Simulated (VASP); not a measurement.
Input of a VASP 6.6.1 run:

The input INCAR:

```
PREC = Accurate ; ENCUT = 600
EDIFF = 1E-6 ; ISMEAR = 0
SIGMA = 0.1 ; LREAL = F
LASPH = T ; NELM = 100
ALGO = Normal ; ISIF = 3
LWAVE = F ; LCHARG = F
GGA = PE ; IBRION = 2
NSW = 90 ; EDIFFG = -0.0325
```

The input KPOINTS:

```
regular mesh
0
Gamma
  6 6 6
```

The input POSCAR:

```
CdH2
1.0
    1.6674371814      0.9626953055      2.3955649839
   -1.6674371814      0.9626953055      2.3955649839
    0.0000000000     -1.9253906110      2.3955649839
Cd H
1 2
Direct
    0.0000000000      0.0000000000      0.0000000000
    0.2500000000      0.2500000000      0.2500000000
    0.7500000000      0.7500000000      0.7500000000
```

Potentials or basis: VASP PAW PBE potentials, release 64 (Cd, H).

Launch:

```sh
$ cat potpaw_PBE.64/Cd/POTCAR potpaw_PBE.64/H/POTCAR > POTCAR
$ mpirun -np 1 vasp_std > vasp.out
```

Q: Predict the space group after relaxing (to 0.1 Å).

A: R-3m (No. 166).

Q: Predict the relaxed volume.

A: 13.85 Å³/atom.

Step by step:
```csv
step,energy change (eV),largest force (eV/Å),pressure (GPa),volume (Å³)
1,0.0000,0.7118,48.90,23.07
3,-1.1342,0.1323,-1.50,34.10
5,-1.1394,0.1015,0.53,32.96
7,-1.1578,0.0923,0.53,33.29
9,-1.3371,0.2625,4.58,34.53
11,-1.3512,0.2488,4.45,34.60
13,-1.3594,0.4009,5.48,34.71
15,-1.3600,0.5381,6.35,34.82
17,-1.3654,0.6568,6.99,35.12
19,-1.3666,0.7461,7.45,35.33
21,-1.3869,0.7262,6.95,35.83
23,-1.4613,0.6663,5.09,38.12
25,-1.5434,0.7442,1.92,47.88
27,-1.5777,0.2682,0.52,46.19
29,-1.5814,0.1241,-0.13,46.35
31,-1.5935,0.1228,-0.22,46.06
33,-1.6161,0.1764,-0.09,44.70
35,-1.6201,0.0301,-0.96,44.48
37,-1.6268,0.0397,-0.52,42.65
39,-1.6282,0.0349,-0.27,41.63
41,-1.6282,0.0352,-0.17,41.49
43,-1.6282,0.0232,0.07,41.54
44,-1.6283,0.0017,-0.06,41.55
```

Caveat: the volume moved by over 15 % at a fixed basis, so the end points are rough.

A run of the PBE cell relaxation behind this (3 atoms in its input) needed 2.2 min on one MPI rank of Intel Xeon 6975P-C (Granite Rapids). The host was shared, so the time is rough.
